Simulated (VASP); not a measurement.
# Co4W (P6_3/mmc) in VASP: a series of runs

The runs below take Co4W through single point, with PBE.

Program: VASP 6.6.1. These are calculated values, not measurements. Logs are shortened: lines on timing, memory, paths and dates and some standing lists are left out, and cuts for length are marked.

### Step 1. The cell of the first run

It takes space group P6_3/mmc (No. 194, hexagonal). The conventional cell has a = 2.568 Å, b = 2.568 Å, c = 20.728 Å, α = 90.00°, β = 90.00°, γ = 120.00°. Within 3.4 Å of Co (site symmetry 3m) lie 12 Co at 2.55 to 2.57 Å. Co (site symmetry 3m) has 9 Co at 2.55 to 2.57 Å and 3 W at 2.55 Å within 3.4 Å. Within 3.4 Å of W (site symmetry -6m2) lie 6 Co at 2.55 Å and 6 W at 2.57 Å.

### Step 2. Single point, PBE, collinear spin, ferromagnetic start

INCAR

```
SYSTEM = Co4W
PREC = Accurate
ENCUT = 600
EDIFF = 1E-6
ISMEAR = 0
SIGMA = 0.1
LREAL = .False.
LASPH = .True.
NELM = 200
ALGO = Normal
ISIF = 2
LWAVE = .False.
LCHARG = .True.
ISPIN = 2
MAGMOM = 3 3 3 3 3 3 3 3 0 0
LORBIT = 11
LMAXMIX = 4
GGA = PE
LELF = .True.
LVHAR = .True.
NBANDS = 65
GGA_COMPAT = .False.
```

KPOINTS

```
Automatic mesh
0
Gamma
  6 6 1
  0 0 0
```

POSCAR

```
Co4W
1.0
    2.5677311500      0.0000000000      0.0000000000
   -1.2838655700      2.2237204000      0.0000000000
    0.0000000000      0.0000000000     20.7284027700
Co W
8 2
Direct
    0.3333333300      0.6666666700      0.0500000000
    0.3333333300      0.6666666700      0.4500000000
    0.3333333300      0.6666666700      0.6500000000
    0.3333333300      0.6666666700      0.8500000000
    0.6666666700      0.3333333300      0.1500000000
    0.6666666700      0.3333333300      0.3500000000
    0.6666666700      0.3333333300      0.5500000000
    0.6666666700      0.3333333300      0.9500000000
    0.3333333300      0.6666666700      0.2500000000
    0.6666666700      0.3333333300      0.7500000000
```

Potentials or basis: VASP PAW PBE potentials, release 64 (Co, W_sv).

Launch:

```
> cat potpaw_PBE.64/Co/POTCAR potpaw_PBE.64/W_sv/POTCAR > POTCAR
> mpirun -np 1 vasp_std > vasp.out
```

OUTCAR:

```text
SYSTEM = Co4W
   PREC = Accurate
   ENCUT = 600
   EDIFF = 1E-6
   ISMEAR = 0
   LREAL = .False.
   LASPH = .True.
   NELM = 200
   ISIF = 2
   ISPIN = 2
   LORBIT = 11
   GGA = PE

 ion  position               nearest neighbor table
   1  0.333  0.667  0.050-   8 2.55   5 2.55   8 2.55   5 2.55   8 2.55   5 2.55
   2  0.333  0.667  0.450-   7 2.55   6 2.55   7 2.55   6 2.55   7 2.55   6 2.55
   3  0.333  0.667  0.650-   7 2.55  10 2.55   7 2.55  10 2.55   7 2.55  10 2.55
   4  0.333  0.667  0.850-   8 2.55  10 2.55   8 2.55  10 2.55   8 2.55  10 2.55
   5  0.667  0.333  0.150-   1 2.55   9 2.55   1 2.55   9 2.55   1 2.55   9 2.55
   6  0.667  0.333  0.350-   2 2.55   9 2.55   2 2.55   9 2.55   2 2.55   9 2.55
   7  0.667  0.333  0.550-   2 2.55   3 2.55   2 2.55   3 2.55   2 2.55   3 2.55
   8  0.667  0.333  0.950-   1 2.55   4 2.55   1 2.55   4 2.55   1 2.55   4 2.55
   9  0.333  0.667  0.250-   5 2.55   6 2.55   5 2.55   6 2.55   5 2.55   6 2.55
  10  0.667  0.333  0.750-   3 2.55   4 2.55   3 2.55   4 2.55   3 2.55   4 2.55

  LATTYP: Found a hexagonal cell.
 ALAT       =     2.5677311500
 C/A-ratio  =     8.0726530774

  Lattice vectors:

 A1 = (   2.5677311500,   0.0000000000,   0.0000000000)
 A2 = (  -1.2838655700,   2.2237204000,   0.0000000000)
 A3 = (   0.0000000000,   0.0000000000,  20.7284027700)

Analysis of symmetry for initial positions (statically):
=====================================================================
 Subroutine PRICEL returns:
 Original cell was already a primitive cell.

 Routine SETGRP: Setting up the symmetry group for a
 hexagonal supercell.

 Subroutine GETGRP returns: Found 24 space group operations
 (whereof 12 operations were pure point group operations)
 out of a pool of 24 trial point group operations.

The static configuration has the point symmetry D_3d.
 The point group associated with its full space group is D_6h.

Analysis of symmetry for dynamics (positions and initial velocities):
=====================================================================
 Subroutine PRICEL returns:
 Original cell was already a primitive cell.

 Routine SETGRP: Setting up the symmetry group for a
 hexagonal supercell.

 Subroutine GETGRP returns: Found 24 space group operations
 (whereof 12 operations were pure point group operations)
 out of a pool of 24 trial point group operations.

The dynamic configuration has the point symmetry D_3d.
 The point group associated with its full space group is D_6h.
[... 162 lines left out ...]

  energy without entropy =      -79.83312354  energy(sigma->0) =      -79.85682930

 E-fermi :  10.4141     XC(G=0): -13.4305

 val. band max:       10.3841997173   @ k =   0.1667  -0.0000   0.0000
 cond. band min:      10.4249198320   @ k =   0.1667  -0.0000   0.0000
 fundamental gap:      0.0407201148
 Fermi energy:        10.4140509861

 spin component 1

 k-point     1 :       0.0000    0.0000    0.0000
  band No.  band energies     occupation
      1     -63.3188      1.00000
      2     -63.3188      1.00000
      3     -27.7141      1.00000
      4     -27.7141      1.00000
      5     -26.4753      1.00000
      6     -26.4753      1.00000
[... 444 lines left out ...]
     61      15.4098      0.00000
     62      15.4258      0.00000
 Fermi energy:        10.4140509861

 spin component 2

 k-point     1 :       0.0000    0.0000    0.0000
  band No.  band energies     occupation
      1     -63.3901      1.00000
      2     -63.3901      1.00000
      3     -27.8278      1.00000
      4     -27.8278      1.00000
      5     -26.5560      1.00000
      6     -26.5560      1.00000
[... 444 lines left out ...]
     61      15.9685      0.00000
     62      15.9727      0.00000
 [bands above 62 left out]

------------------------ aborting loop because EDIFF is reached ----------------------------------------

  FORCE on cell =-STRESS in cart. coord.  units (eV):
  Direction    XX          YY          ZZ          XY          YZ          ZX
  --------------------------------------------------------------------------------------
  -------------------------------------------------------------------------------------
  Total        7.8444892      7.8444891     -0.1292938      0.0000000      0.0000000      0.0000000
  in kB      106.1890371    106.1890365     -1.7502206      0.0000002      0.0000000      0.0000000
  external PRESSURE =      70.2092844 kB  Pullay stress =       0.0000000 kB

 VOLUME and BASIS-vectors are now :
 -----------------------------------------------------------------------------
  energy-cutoff  :      600.00
  volume of cell :      118.36
      direct lattice vectors                 reciprocal lattice vectors
     2.567731150  0.000000000  0.000000000     0.389448872  0.224848411  0.000000000
    -1.283865570  2.223720400  0.000000000     0.000000000  0.449696823  0.000000000
     0.000000000  0.000000000 20.728402770     0.000000000  0.000000000  0.048242984

 POSITION                                       TOTAL-FORCE (eV/Angst)
 -----------------------------------------------------------------------------------
     -0.00000      1.48248      1.03642        -0.000000      0.000000     -0.397208
     -0.00000      1.48248      9.32778        -0.000000      0.000000      0.397208
     -0.00000      1.48248     13.47346        -0.000000      0.000000     -0.994545
     -0.00000      1.48248     17.61914        -0.000000      0.000000      0.994545
      1.28387      0.74124      3.10926        -0.000000     -0.000000     -0.994545
      1.28387      0.74124      7.25494        -0.000000      0.000000      0.994545
      1.28387      0.74124     11.40062        -0.000000     -0.000000     -0.397208
      1.28387      0.74124     19.69198        -0.000000     -0.000000      0.397208
     -0.00000      1.48248      5.18210        -0.000000      0.000000      0.000000
      1.28387      0.74124     15.54630         0.000000      0.000000      0.000000
 -----------------------------------------------------------------------------------
    total drift:                               -0.000004      0.000003     -0.000001

  FREE ENERGIE OF THE ION-ELECTRON SYSTEM (eV)
  ---------------------------------------------------
  free  energy   TOTEN  =       -79.8805350646 eV

  energy  without entropy=      -79.8331235430  energy(sigma->0) =      -79.85682930

 total charge

# of ion       s       p       d       tot
------------------------------------------
    1        0.455   0.448   7.212   8.114
    2        0.455   0.448   7.212   8.114
    3        0.484   0.523   7.326   8.333
    4        0.484   0.523   7.326   8.333
    5        0.484   0.523   7.326   8.333
    6        0.484   0.523   7.326   8.333
    7        0.455   0.448   7.212   8.114
    8        0.455   0.448   7.212   8.114
    9        2.476   6.388   3.657  12.522
   10        2.476   6.388   3.657  12.522
--------------------------------------------------
tot          8.707  16.660  65.464  90.830

 magnetization (x)

# of ion       s       p       d       tot
------------------------------------------
    1       -0.012  -0.047   1.664   1.605
    2       -0.012  -0.047   1.664   1.605
    3       -0.006  -0.033   0.702   0.663
    4       -0.006  -0.033   0.702   0.663
    5       -0.006  -0.033   0.702   0.663
    6       -0.006  -0.033   0.702   0.663
    7       -0.012  -0.047   1.664   1.605
    8       -0.012  -0.047   1.664   1.605
    9       -0.008  -0.026  -0.138  -0.173
   10       -0.008  -0.026  -0.138  -0.173
--------------------------------------------------
tot         -0.089  -0.373   9.189   8.727
```

OSZICAR:

```text
N       E                     dE             d eps       ncg     rms          rms(c)
DAV:   1     0.110496718308E+04    0.11050E+04   -0.50288E+04  1836   0.226E+03
DAV:   2     0.360144807687E+02   -0.10690E+04   -0.10264E+04  1820   0.541E+02
[... 20 lines left out ...]
DAV:  23    -0.798803813291E+02    0.26651E-03   -0.27824E-03  2577   0.545E-01    0.126E-01
DAV:  24    -0.798804412203E+02   -0.59891E-04   -0.17565E-03  2313   0.523E-01    0.119E-01
DAV:  25    -0.798805376784E+02   -0.96458E-04   -0.20166E-04  2361   0.196E-01    0.418E-02
DAV:  26    -0.798805372284E+02    0.44995E-06   -0.47014E-05  2065   0.470E-02    0.250E-02
DAV:  27    -0.798805360606E+02    0.11678E-05   -0.99848E-06  2122   0.297E-02    0.949E-03
DAV:  28    -0.798805350646E+02    0.99604E-06   -0.21594E-06  1163   0.211E-02
   1 F= -.79880535E+02 E0= -.79856829E+02  d E =-.474115E-01  mag=     8.4505
```

Run time: 11 min. Hardware: 1 thread of Oxide Virtual Turin-like, shared host; peak memory 0.38 GiB.

Results:

| Property | Result |
| --- | --- |
| Free energy | -79.8805 eV |
| Pressure | 7.0 GPa |
| Largest force | 0.995 eV/Å |
| Net moment | 8.45 μB per cell |
| Site moments | Co +1.60, +0.66 (each value once); W -0.17 μB |
| Valence electrons inside the program's atomic spheres | Co 8.11, 8.33 (each value once); W 12.52 |

Forces on the atoms (eV/Å):
```
Co   0.000  0.000 -0.397
Co   0.000  0.000  0.397
Co   0.000  0.000 -0.995
Co   0.000  0.000  0.995
Co   0.000  0.000 -0.995
Co   0.000  0.000  0.995
Co   0.000  0.000 -0.397
Co   0.000  0.000  0.397
W    0.000  0.000  0.000
W    0.000  0.000  0.000
```

Stress tensor (GPa, compression positive):
```
10.62  0.00  0.00
 0.00 10.62  0.00
 0.00  0.00 -0.18
```

Levels at points of the mesh, in eV from the Fermi level:
Spin up:
```tsv
k point	band 53	band 54	band 55	band 56	band 57	band 58	band 59	band 60
(0.00, 0.00, 0.00)	-1.05	-0.90	-0.84	-0.81	-0.81	-0.78	-0.78	0.17
(0.50, 0.00, 0.00)	-0.09	0.29	0.98	1.24	1.43	2.38	2.58	2.88
```
Spin down:
| k point | band 41 | band 42 | band 43 | band 44 | band 45 | band 46 | band 47 | band 48 |
| --- | --- | --- | --- | --- | --- | --- | --- | --- |
| (0.00, 0.00, 0.00) | -0.74 | -0.74 | -0.73 | -0.73 | -0.61 | -0.61 | -0.56 | -0.43 |
| (0.50, 0.00, 0.00) | -0.05 | 0.12 | 0.55 | 0.65 | 0.65 | 0.72 | 0.72 | 0.79 |

Caveat: the k points lie up to 0.47 Å⁻¹ apart; spin-orbit coupling is left out, which moves the levels of the heavy elements.

### Step 3. Single point, PBE, collinear spin, ferromagnetic start

This run uses another cell than the first one, of 12.08 Å³/atom.

INCAR

```
PREC = Accurate ; ENCUT = 600
EDIFF = 1E-6 ; ISMEAR = 0
SIGMA = 0.1 ; LREAL = F
LASPH = T ; NELM = 200
ALGO = Normal ; ISIF = 2
LWAVE = F ; LCHARG = F
ISPIN = 2 ; MAGMOM = 3 3 3 3 3 3 3 3 0 0
LORBIT = 11 ; LMAXMIX = 4
GGA = PE ; NBANDS = 65
GGA_COMPAT = F
```

KPOINTS

```
Automatic mesh
0
Gamma
  6 6 1
```

POSCAR

```
Co4W
1.0
    2.6155121180     -0.0000000029      0.0000000000
   -1.3077560564      2.2650999395      0.0000000000
    0.0000000000      0.0000000000     20.3914499280
Co W
8 2
Direct
    0.3333333333      0.6666666667      0.0472541709
    0.3333333333      0.6666666667      0.4527458291
    0.3333333333      0.6666666667      0.6442729228
    0.3333333333      0.6666666667      0.8557270772
    0.6666666667      0.3333333333      0.1442729228
    0.6666666667      0.3333333333      0.3557270772
    0.6666666667      0.3333333333      0.5472541709
    0.6666666667      0.3333333333      0.9527458291
    0.3333333333      0.6666666667      0.2500000000
    0.6666666667      0.3333333333      0.7500000000
```

Potentials or basis: VASP PAW PBE potentials, release 64 (Co, W_sv).

Launch:

```
> cat potpaw_PBE.64/Co/POTCAR potpaw_PBE.64/W_sv/POTCAR > POTCAR
> mpirun -np 1 vasp_std > vasp.out
```

OUTCAR:

```text
PREC = Accurate
   ENCUT = 600
   EDIFF = 1E-6
   ISMEAR = 0
   LREAL = F
   LASPH = T
   NELM = 200
   ISIF = 2
   ISPIN = 2
   LORBIT = 11
   GGA = PE

 ion  position               nearest neighbor table
   1  0.333  0.667  0.047-   8 2.45   8 2.45   8 2.45   5 2.49   5 2.49   5 2.49
   2  0.333  0.667  0.453-   7 2.45   7 2.45   7 2.45   6 2.49   6 2.49   6 2.49
   3  0.333  0.667  0.644-   7 2.49   7 2.49   7 2.49  10 2.63  10 2.63  10 2.63
   4  0.333  0.667  0.856-   8 2.49   8 2.49   8 2.49  10 2.63  10 2.63  10 2.63
   5  0.667  0.333  0.144-   1 2.49   1 2.49   1 2.49   9 2.63   9 2.63   9 2.63
   6  0.667  0.333  0.356-   2 2.49   2 2.49   2 2.49   9 2.63   9 2.63   9 2.63
   7  0.667  0.333  0.547-   2 2.45   2 2.45   2 2.45   3 2.49   3 2.49   3 2.49
   8  0.667  0.333  0.953-   1 2.45   1 2.45   1 2.45   4 2.49   4 2.49   4 2.49
   9  0.333  0.667  0.250-   5 2.63   6 2.63   5 2.63   6 2.63   5 2.63   6 2.63
  10  0.667  0.333  0.750-   3 2.63   4 2.63   3 2.63   4 2.63   3 2.63   4 2.63

  LATTYP: Found a hexagonal cell.
 ALAT       =     2.6155121180
 C/A-ratio  =     7.7963507749

  Lattice vectors:

 A1 = (   2.6155121180,  -0.0000000029,   0.0000000000)
 A2 = (  -1.3077560564,   2.2650999395,   0.0000000000)
 A3 = (   0.0000000000,   0.0000000000,  20.3914499280)

Analysis of symmetry for initial positions (statically):
=====================================================================
 Subroutine PRICEL returns:
 Original cell was already a primitive cell.

 Routine SETGRP: Setting up the symmetry group for a
 hexagonal supercell.

 Subroutine GETGRP returns: Found 24 space group operations
 (whereof 12 operations were pure point group operations)
 out of a pool of 24 trial point group operations.

The static configuration has the point symmetry D_3d.
[... 648 lines left out ...]
      1     -63.6915      1.00000
      2     -63.6915      1.00000
      3     -28.0856      1.00000
      4     -28.0856      1.00000
      5     -26.9793      1.00000
      6     -26.9793      1.00000
[... 444 lines left out ...]
     61      15.3467      0.00000
     62      15.3736      0.00000
 [bands above 62 left out]

------------------------ aborting loop because EDIFF is reached ----------------------------------------

  FORCE on cell =-STRESS in cart. coord.  units (eV):
  Direction    XX          YY          ZZ          XY          YZ          ZX
  --------------------------------------------------------------------------------------
  -------------------------------------------------------------------------------------
  Total        0.2396302      0.2396302     -0.1883271      0.0000000      0.0000000     -0.0000000
  in kB        3.1780436      3.1780436     -2.4976479      0.0000000      0.0000000     -0.0000000
  external PRESSURE =       1.2861465 kB  Pullay stress =       0.0000000 kB

 VOLUME and BASIS-vectors are now :
 -----------------------------------------------------------------------------
  energy-cutoff  :      600.00
  volume of cell :      120.81
      direct lattice vectors                 reciprocal lattice vectors
     2.615512118 -0.000000003  0.000000000     0.382334302  0.220740812  0.000000000
    -1.307756056  2.265099940  0.000000000     0.000000000  0.441481624  0.000000000
     0.000000000  0.000000000 20.391449928     0.000000000  0.000000000  0.049040162

 POSITION                                       TOTAL-FORCE (eV/Angst)
 -----------------------------------------------------------------------------------
      0.00000      1.51007      0.96358        -0.000000     -0.000000      0.019651
      0.00000      1.51007      9.23214        -0.000000      0.000000     -0.019651
      0.00000      1.51007     13.13766         0.000000      0.000000     -0.049974
      0.00000      1.51007     17.44952         0.000000      0.000000      0.049974
      1.30776      0.75503      2.94193        -0.000000      0.000000     -0.049974
      1.30776      0.75503      7.25379        -0.000000     -0.000000      0.049974
      1.30776      0.75503     11.15931         0.000000      0.000000      0.019651
      1.30776      0.75503     19.42787         0.000000      0.000000     -0.019651
      0.00000      1.51007      5.09786         0.000000     -0.000000     -0.000000
      1.30776      0.75503     15.29359        -0.000000     -0.000000     -0.000000
 -----------------------------------------------------------------------------------
    total drift:                               -0.000000      0.000000     -0.000000

  FREE ENERGIE OF THE ION-ELECTRON SYSTEM (eV)
  ---------------------------------------------------
  free  energy   TOTEN  =       -80.3227584679 eV

  energy  without entropy=      -80.2656683987  energy(sigma->0) =      -80.29421343

 total charge

# of ion       s       p       d       tot
------------------------------------------
    1        0.464   0.467   7.231   8.163
    2        0.464   0.467   7.231   8.163
    3        0.466   0.493   7.286   8.245
    4        0.466   0.493   7.286   8.245
    5        0.466   0.493   7.286   8.245
    6        0.466   0.493   7.286   8.245
    7        0.464   0.467   7.231   8.163
    8        0.464   0.467   7.231   8.163
    9        2.453   6.347   3.539  12.339
   10        2.453   6.347   3.539  12.339
--------------------------------------------------
tot          8.629  16.537  65.144  90.310

 magnetization (x)

# of ion       s       p       d       tot
------------------------------------------
    1       -0.014  -0.052   1.652   1.586
    2       -0.014  -0.052   1.652   1.586
    3       -0.009  -0.037   1.109   1.063
    4       -0.009  -0.037   1.109   1.063
    5       -0.009  -0.037   1.109   1.063
    6       -0.009  -0.037   1.109   1.063
    7       -0.014  -0.052   1.652   1.586
    8       -0.014  -0.052   1.652   1.586
    9       -0.011  -0.036  -0.139  -0.186
   10       -0.011  -0.036  -0.139  -0.186
--------------------------------------------------
tot         -0.114  -0.431  10.765  10.220
```

stdout:

```text
POSCAR found type information on POSCAR CoW
 POSCAR found :  2 types and      10 ions
 scaLAPACK will be used
 LDA part: xc-table for (Slater+PW92), standard interpolation
 POSCAR, INCAR and KPOINTS ok, starting setup
 FFT: planning ... GRIDC
 FFT: planning ... GRID_SOFT
 FFT: planning ... GRID
 WAVECAR not read
 entering main loop
```

Run time: 7.5 min. Hardware: 1 thread of Oxide Virtual Turin-like, shared host; peak memory 0.39 GiB.

What came out:

| Quantity | Value |
| --- | --- |
| Free energy | -80.3228 eV |
| Pressure | 0.1 GPa |
| Largest force | 0.050 eV/Å |
| Net moment | 9.89 μB per cell |
| Site moments | Co +1.59, +1.06 (each value once); W -0.19 μB |
| Valence electrons inside the program's atomic spheres | Co 8.16, 8.24 (each value once); W 12.34 |

Forces on the atoms (eV/Å):
```
Co   0.000  0.000  0.020
Co   0.000  0.000 -0.020
Co   0.000  0.000 -0.050
Co   0.000  0.000  0.050
Co   0.000  0.000 -0.050
Co   0.000  0.000  0.050
Co   0.000  0.000  0.020
Co   0.000  0.000 -0.020
W    0.000  0.000  0.000
W    0.000  0.000  0.000
```

Levels at points of the mesh, in eV from the Fermi level:
Spin up:
| k point | band 53 | band 54 | band 55 | band 56 | band 57 | band 58 | band 59 | band 60 |
| --- | --- | --- | --- | --- | --- | --- | --- | --- |
| (0.00, 0.00, 0.00) | -0.91 | -0.91 | -0.87 | -0.87 | -0.77 | -0.77 | -0.35 | 0.06 |
| (0.50, 0.00, 0.00) | -0.27 | 0.24 | 0.85 | 1.13 | 1.35 | 2.19 | 2.45 | 2.51 |
Spin down:
```csv
k point,band 42,band 43,band 44,band 45,band 46,band 47
"(0.00, 0.00, 0.00)",-0.65,-0.65,-0.56,-0.53,-0.53,-0.43
"(0.50, 0.00, 0.00)",0.26,0.60,0.71,0.74,0.81,0.81
```

Caveat: the k points lie up to 0.46 Å⁻¹ apart; spin-orbit coupling is left out, which moves the levels of the heavy elements.
